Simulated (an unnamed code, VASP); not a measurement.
# One calculation of Na, two programs

```
Na
1.0
     3.76700    0.00000    0.00000
    -1.88350    3.26232    0.00000
     0.00000    0.00000    6.33862
Na
2
Cartesian
  0.0000 2.1749 1.5847
  1.8835 1.0874 4.7540
```

Change from the starting cell: strain +0.000 along x and y, +0.030 along z, atoms carried along.

Alike in both runs: task single point; functional PBEsol; k mesh 12 × 12 × 8; occupations gaussian, width 0.15 eV; no spin polarisation.

|  | VASP | unnamed code |
| --- | --- | --- |
| version | VASP 6.6.1 | unnamed code |
| potentials or method | VASP PAW PBE potentials, release 64 (Na_pv) | scalar-relativistic, plane waves, PAW |
| plane-wave cutoff (eV) | 520 | 420 |
| valence electrons in the cell | 14 | 18 |

|  | VASP | unnamed code | unnamed code less VASP |
| --- | --- | --- | --- |
| gap on the k mesh at the Fermi level (eV) | none | none | - |
| pressure (GPa) | -0.5 | -0.5 | 0.00 |
| traceless stress, the component that is largest in VASP (GPa) | -0.30 | -0.29 | +0.004 |

VASP's potentials were made for PBE, not for PBEsol. A gap of «none» marks a metal or a gap that the smearing closes. VASP's potentials hold 14 valence electrons a cell and the unnamed code's 18, so a difference there can come from the potentials and not from the codes.

How long it took:

|  | VASP | unnamed code |
| --- | --- | --- |
| wall time | not given | 8.2 s |
| run on | 1 core | 1 thread |
| processor | Intel Xeon 6975P-C (Granite Rapids) | Arm Neoverse N1 |
| launch command | `mpirun -np 1 vasp_std > vasp.out` | `dft run input.yaml --threads 1 --pin off --max-ram 2560MiB --backend cpu --events-out ev --progress --plain --runs-dir out` |

Each run was timed once on a host shared with other jobs, which can slow it. A run may also have computed things that aren't shown. The unnamed code was a development build. These times show the scale of the cost.
